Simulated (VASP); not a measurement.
## Tc: relaxation of cell and atoms with PBE

Crystal: Tc.

```xyz
2
Lattice="3.0799 0.0000 0.0000 0.0000 3.0799 0.0000 0.0000 0.0000 3.0799" Properties=species:S:1:pos:R:3 pbc="T T T"
Tc    0.0000    0.0000    0.0000
Tc    1.5400    1.5400    1.5400
```

This isn't the form of Tc at room conditions, which is hcp.

```
Program                : VASP 6.6.1
Task                   : relaxation of cell and atoms
Functional             : PBE
Potentials or basis    : VASP PAW PBE potentials, release 64 (Tc_pv)
Cutoff                 : 500 eV
k mesh                 : 7 × 7 × 7
Occupations            : gaussian, width 0.05 eV
Spin                   : no spin polarisation
Dipole correction      : no
Further INCAR settings : ALGO = Normal; EDIFF = 1e-07; IBRION = 2; EDIFFG = -0.01; NSW = 50; ISIF = 3
```

```json
{"Relaxed volume": "14.57 Å³/atom", "Relaxed cell": "a = 3.077 Å, b = 3.077 Å, c = 3.077 Å, α = 90.00°, β = 90.00°, γ = 90.00°", "Space group after relaxing (to 0.1 Å)": "Im-3m (No. 229)", "Energy gained by relaxing": "0.1 meV/atom", "Ionic steps": "3", "Pressure after relaxing": "0.0 GPa", "Band gap on the k mesh": "zero (bands 13 and 14 overlap by 2.24 eV)"}
```

Step by step:
```csv
step,energy change (eV),largest force (eV/Å),pressure (GPa),volume (Å³)
1,0.0000,0.0000,-0.80,29.22
2,0.0015,0.0000,2.37,28.91
3,-0.0002,0.0000,0.01,29.13
```

Final structure:
```yaml
crystal:
  lattice:
    - [3.07707, 0.00000, 0.00000]
    - [0.00000, 3.07707, 0.00000]
    - [0.00000, 0.00000, 3.07707]
  atoms:
    - { symbol: Tc, position: [0.00000, 0.00000, 0.00000] }
    - { symbol: Tc, position: [0.50000, 0.50000, 0.50000] }
```

Levels at points of the mesh, in eV from the Fermi level:
| k point | band 10 | band 11 | band 12 | band 13 | band 14 | band 15 | band 16 | band 17 |
| --- | --- | --- | --- | --- | --- | --- | --- | --- |
| (0.00, 0.00, 0.00) | -2.46 | -2.46 | -2.46 | 0.43 | 0.43 | 2.56 | 2.56 | 2.56 |

Run time: 14 s on 1 thread of Intel(R) Xeon(R) Processor (Emerald Rapids), on a shared host, peak memory 0.14 GiB.
